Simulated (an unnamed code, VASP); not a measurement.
## Two plane-wave programs on Pb

```
Pb
1.0
     3.55554    0.00003    0.00001
    -1.77774    3.07912   -0.00001
     0.00001    0.00000    5.63230
Pb
2
Direct
  0.33299 0.65214 0.26069
  0.66657 0.31863 0.76070
```

Alike in both runs: functional r2SCAN; k mesh 7 × 7 × 4; occupations fermi-dirac, width 0.05 eV; no spin polarisation.

The unnamed code relaxed the structure, and its values are those at the end. VASP's run is a single point on that final structure, the one shown.

|  | VASP | unnamed code |
| --- | --- | --- |
| version | VASP 6.6.1 | unnamed code |
| potentials or method | VASP PAW PBE potentials, release 64 (Pb_d) | PAW with the unnamed code's default frozen-core files, scalar-relativistic |
| plane-wave cutoff (eV) | 520 | 500 |
| valence electrons in the cell | 28 | 28 |

|  | VASP | unnamed code | unnamed code less VASP |
| --- | --- | --- | --- |
| pressure (GPa) | 0.0 | 0.0 | 0.00 |

VASP's potentials were made for PBE, not for r2SCAN. With one functional, cell and mesh, what is left measures potentials, basis and numerics.

Spin-orbit coupling is off throughout.

Time and hardware:

|  | unnamed code | VASP |
| --- | --- | --- |
| wall time | 136 s | not given |
| run on | 1 thread | 1 core |
| processor | Arm Neoverse V2 | AMD EPYC 9R45 (Zen 5) |
| launch command | `dft run input.yaml --threads 1 --pin off --max-ram 2048MiB --backend cpu --events-out ev --progress --plain --runs-dir out` | `mpirun -np 1 vasp_std > vasp.out` |

Each time is that of a single run on a host shared with other jobs, which can slow it. The unnamed code's time covers its whole relaxation, of 9 steps. The unnamed code was a development build.
